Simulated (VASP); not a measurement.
Input of a VASP 6.6.1 run:

Contents of INCAR:

```
SYSTEM = InGaSe
PREC = Accurate ; ENCUT = 500
EDIFF = 1E-6 ; ISMEAR = 0
SIGMA = 0.15 ; LREAL = .FALSE.
LASPH = .TRUE. ; NELM = 120
ALGO = Normal ; ISIF = 2
LWAVE = .FALSE. ; LCHARG = .TRUE.
GGA = PE ; LELF = .TRUE.
LVHAR = .TRUE. ; NBANDS = 41
GGA_COMPAT = .FALSE.
```

KPOINTS

```
Automatic mesh
0
G
  3 3 3
  0 0 0
```

Contents of POSCAR:

```
InGaSe
1.0
   -2.9495566502      2.9495566502      4.9669113144
    2.9495566502     -2.9495566502      4.9669113144
    2.9495566502      2.9495566502     -4.9669113144
In Ga Se
2 2 2
Direct
    0.5000000000      0.0000000000      0.5000000000
    0.0000000000      0.5000000000      0.5000000000
    0.0000000000      0.0000000000      0.0000000000
    0.5000000000      0.5000000000      0.0000000000
    0.7505837319      0.7505837319      0.0000000000
    0.2494162681      0.2494162681      0.0000000000
```

Potentials or basis: VASP PAW PBE potentials, release 64 (In_d, Ga_d, Se).

The run is started by

```sh
$ cat potpaw_PBE.64/In_d/POTCAR potpaw_PBE.64/Ga_d/POTCAR potpaw_PBE.64/Se/POTCAR > POTCAR
$ mpirun -np 1 vasp_std > vasp.out
```

Problem. Predict the band gap on the k mesh.

Solution. Zero (bands 32 and 33 overlap by 0.32 eV).

Problem. Predict the largest force.

Solution. 0.003 eV/Å.

Forces on the atoms (eV/Å):
```
In   0.000  0.000  0.000
In   0.000  0.000  0.000
Ga   0.000  0.000  0.000
Ga   0.000  0.000  0.000
Se   0.000  0.000 -0.003
Se   0.000  0.000  0.003
```

Caveat: the k points lie up to 0.41 Å⁻¹ apart; spin-orbit coupling is left out, which moves the levels of the heavy elements.

Time and hardware: the PBE single point behind this (6 atoms in its input) needed 52 s (wall time) on one MPI rank of Intel Xeon 8481C. The host was shared with other jobs.
